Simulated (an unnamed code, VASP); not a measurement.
**One calculation of HfO2, two programs**

```
CELL_PARAMETERS angstrom
4.83820 0.00000 0.00000
0.00000 4.83820 0.00000
0.00000 0.00000 3.22035
ATOMIC_POSITIONS crystal
Hf 0.00036 0.99979 0.00000
Hf 0.50066 0.50059 0.50000
O 0.19492 0.81160 0.50000
O 0.29941 0.29644 0.00000
O 0.68925 0.68628 0.00000
O 0.80508 0.20144 0.50000
```

Change from the starting cell: mode 13 (463.3 1/cm) frozen in, largest displacement +0.050 Å.

Alike in both runs: task single point; functional r2SCAN; k mesh 6 × 6 × 8; occupations gaussian, width 0.05 eV; no spin polarisation.

```csv
,VASP,unnamed code
version,VASP 6.6.1,unnamed code
potentials or method,"VASP PAW PBE potentials, release 64 (Hf_pv, O)","scalar-relativistic, plane waves, PAW"
plane-wave cutoff (eV),520,500
valence electrons in the cell,44,76
```

VASP gave:

| Item | Value |
| --- | --- |
| gap on the k mesh at the Fermi level (eV) | 4.49 |
| least direct gap on the mesh (eV) | 4.49 |
| pressure (GPa) | -2.8 |
| traceless stress, the component that is largest in VASP (GPa) | -0.44 |
| rms of the force components (eV/Å) | 0.293 |

Task: Which values does the unnamed code return?

Result: gap on the k mesh at the Fermi level (eV): 4.55; least direct gap on the mesh (eV): 4.55; pressure (GPa): 0.4; traceless stress, the component that is largest in VASP (GPa): 0.11; rms of the force components (eV/Å): 0.296.

VASP's potentials were made for PBE, not for r2SCAN. Atom by atom the forces differ by 0.027 eV/Å (rms over components). VASP's potentials hold 44 valence electrons a cell and the unnamed code's 76, so a difference there can come from the potentials and not from the codes.

Spin-orbit coupling is off throughout.

Cost of the runs:

|  | VASP | unnamed code |
| --- | --- | --- |
| wall time | not given | 42 s |
| run on | 1 core | 2 threads |
| processor | Intel Xeon 8259CL | Arm Neoverse V2 |
| launch command | `mpirun -np 1 vasp_std > vasp.out` | `dft run input.yaml --threads 2 --pin off --max-ram 5120MiB --backend cpu --events-out ev --progress --plain --runs-dir out` |

Each time is that of a single run on a host shared with other jobs, which can slow it. A run may also have computed things that aren't shown. The unnamed code was a development build. These times show the scale of the cost.
